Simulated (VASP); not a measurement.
Set up this calculation in VASP 6.6.1, as the native input.

```
Task                   : single point
Functional             : PBE
Potentials or basis    : VASP PAW PBE potentials, release 64 (Be, Cd_sv_GW, O)
Cutoff                 : 700 eV
k mesh                 : 4 × 4 × 2
Occupations            : gaussian, width 0.15 eV
Spin                   : no spin polarisation
Dipole correction      : no
Further INCAR settings : ALGO = Normal; EDIFF = 1e-06; NBANDS = 30
```

The structure of Be2CdO3 lies in POSCAR:

```
Be2CdO3
1.0
    3.0631987667      0.0000000000      0.0000000000
   -1.5315993833      2.6528079488      0.0000000000
    0.0000000000      0.0000000000      7.5725806189
Be Cd O
2 1 3
Direct
    0.6666666667      0.3333333333      0.3751854809
    0.3333333333      0.6666666667      0.6248145191
    0.0000000000      0.0000000000      0.0000000000
    0.6666666667      0.3333333333      0.1869594810
    0.3333333333      0.6666666667      0.8130405190
    0.0000000000      0.0000000000      0.5000000000
```

These files were run (other wordings do the same):

INCAR

```
SYSTEM = Be2CdO3
ALGO     = Normal         ! electronic algorithm
EDIFF    = 1E-6           ! SCF threshold, eV
ENCUT    = 700            ! plane-wave cutoff, eV
GGA      = PE             ! functional
GGA_COMPAT= .FALSE.      
ISIF     = 2              ! what is computed and relaxed
ISMEAR   = 0              ! smearing method
LASPH    = .TRUE.         ! aspherical terms in the spheres
LCHARG   = .FALSE.        ! write CHGCAR
LREAL    = .FALSE.        ! projectors in reciprocal space
LWAVE    = .FALSE.        ! write WAVECAR
NBANDS   = 30             ! bands
NELM     = 120            ! most SCF steps
PREC     = Accurate       ! precision mode
SIGMA    = 0.15           ! smearing width, eV
```

KPOINTS

```
k-points
0
G
  4 4 2
  0 0 0
```

Potentials or basis: VASP PAW PBE potentials, release 64 (Be, Cd_sv_GW, O).

The run is started by

```bash
$ cat potpaw_PBE.64/Be/POTCAR potpaw_PBE.64/Cd_sv_GW/POTCAR potpaw_PBE.64/O/POTCAR > POTCAR
$ mpirun -np 1 vasp_std > vasp.out
```

It gave:

```
Pressure               : -0.5 GPa
Largest force          : 0.032 eV/Å
Band gap on the k mesh : 0.63 eV (least direct gap 0.71 eV)
```

Caveat: the k points lie up to 0.59 Å⁻¹ apart; semilocal functionals underestimate gaps, and a narrow one can read as zero.

Wall time 33 s on 1 thread of Intel(R) Xeon(R) Platinum 8259CL CPU @ 2.50GHz (Skylake/Cascade Lake), on a shared host, peak memory 0.24 GiB.
